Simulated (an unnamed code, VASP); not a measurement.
Ba: VASP beside the unnamed code

The input INCAR:

```
SYSTEM = Ba
PREC = Accurate
ENCUT = 520
EDIFF = 1E-6
ISMEAR = -1
SIGMA = 0.1
LREAL = .False.
LASPH = .True.
NELM = 100
ALGO = Normal
ISIF = 2
LWAVE = .False.
LCHARG = .False.
GGA = B5
ALDAX = 1.0
AGGAX = 1.0
AGGAC = 1.0
ALDAC = 0.0
NBANDS = 11
```

KPOINTS

```
regular mesh
0
Gamma
  14 14 14
  0 0 0
```

File POSCAR:

```
Ba
1.0
   -2.6496647425      2.6496647425      2.6496647425
    2.6496647425     -2.6496647425      2.6496647425
    2.6496647425      2.6496647425     -2.6496647425
Ba
1
Direct
    0.0000000000      0.0000000000      0.0000000000
```

Input for the unnamed code:

```yaml
crystal:
  lattice:
    - [-2.6496647425, 2.6496647425, 2.6496647425]
    - [2.6496647425, -2.6496647425, 2.6496647425]
    - [2.6496647425, 2.6496647425, -2.6496647425]
  atoms:
    - { symbol: Ba, position: [0.0, 0.0, 0.0] }
hamiltonian:
  xc: blyp
  pseudopotentials:
    kind: paw
    paw:
      Ba: "pseudopotentials/Ba.paw"
basis:
  ecutwfc: 420
  fft_grid_basis: typed
kpoints:
  mp_grid: { grid: [14, 14, 14], shift: [0, 0, 0] }
magnetization:
  spin_polarized: false
scf:
  occupations: { method: fermi_dirac, width: 0.1 }
output:
  stress: true
```

Alike in both runs: task single point; functional BLYP; k mesh 14 × 14 × 14; occupations fermi-dirac, width 0.1 eV; no spin polarisation.

```csv
,VASP,unnamed code
version,VASP 6.6.1,unnamed code
potentials or method,"VASP PAW PBE potentials, release 64 (Ba_sv)","plane waves (420 eV) with PAW, scalar-relativistic"
plane-wave cutoff (eV),520,420
valence electrons in the cell,10,10
```

|  | VASP | unnamed code | unnamed code less VASP |
| --- | --- | --- | --- |
| pressure (GPa) | -0.7 | -0.8 | -0.02 |

VASP's potentials were made for PBE, not for BLYP.

Spin-orbit coupling is off throughout.
